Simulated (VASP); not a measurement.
Write the native input for VASP 6.6.1 that does the following.

* Task: single point
* Functional: PBE
* Potentials or basis: VASP PAW PBE potentials, release 64 (Zr_sv, Si)
* Cutoff: 520 eV
* k mesh: 6 × 6 × 4
* Occupations: gaussian, width 0.1 eV
* Spin: no spin polarisation
* Dipole correction: no
* Further INCAR settings: ALGO = Normal; EDIFF = 1e-06; NBANDS = 28

The structure of Zr3Si lies in POSCAR:

```
Zr3Si
1.0
    3.8865348900      0.0000000000      0.0000000000
   -1.9432674500      3.3658379500      0.0000000000
    0.0000000000      0.0000000000      5.3277325800
Zr Si
3 1
Direct
    0.0000000000      0.0000000000      0.6313300100
    0.3333333300      0.6666666700      0.1549651800
    0.6666666700      0.3333333300      0.1549651800
    0.0000000000      0.0000000000      0.9930718900
```

These files were run (other wordings do the same):

INCAR

```
SYSTEM = Zr3Si
PREC     = Accurate       ! precision mode
ENCUT    = 520            ! plane-wave cutoff, eV
EDIFF    = 1E-6           ! SCF threshold, eV
ISMEAR   = 0              ! smearing method
SIGMA    = 0.1            ! smearing width, eV
LREAL    = .FALSE.        ! projectors in reciprocal space
LASPH    = .TRUE.         ! aspherical terms in the spheres
NELM     = 80             ! most SCF steps
ALGO     = Normal         ! electronic algorithm
ISIF     = 2              ! what is computed and relaxed
LWAVE    = .FALSE.        ! write WAVECAR
LCHARG   = .TRUE.         ! write CHGCAR
GGA      = PE             ! functional
LELF     = .TRUE.         ! ELF
LVHAR    = .TRUE.       
NBANDS   = 28             ! bands
```

KPOINTS

```
regular mesh
0
G
  6 6 4
  0 0 0
```

Potentials or basis: VASP PAW PBE potentials, release 64 (Zr_sv, Si).

Run with:

```bash
$ cat potpaw_PBE.64/Zr_sv/POTCAR potpaw_PBE.64/Si/POTCAR > POTCAR
$ mpirun -np 1 vasp_std > vasp.out
```

It gave:

```yaml
Pressure: 77.9 GPa
Largest_force: 16.039 eV/Å
Band_gap_on_the_k_mesh: zero (band 20 reaches 10.97 eV, above the bottom of band 21 at 10.47 eV)
```

Caveat: forces of over 1 eV/Å act on the atoms, so gaps and moduli don't describe the material at rest.

Wall time 30 s on 1 thread of Intel(R) Xeon(R) 6975P-C (Granite Rapids) (shared host), peak memory 0.19 GiB.
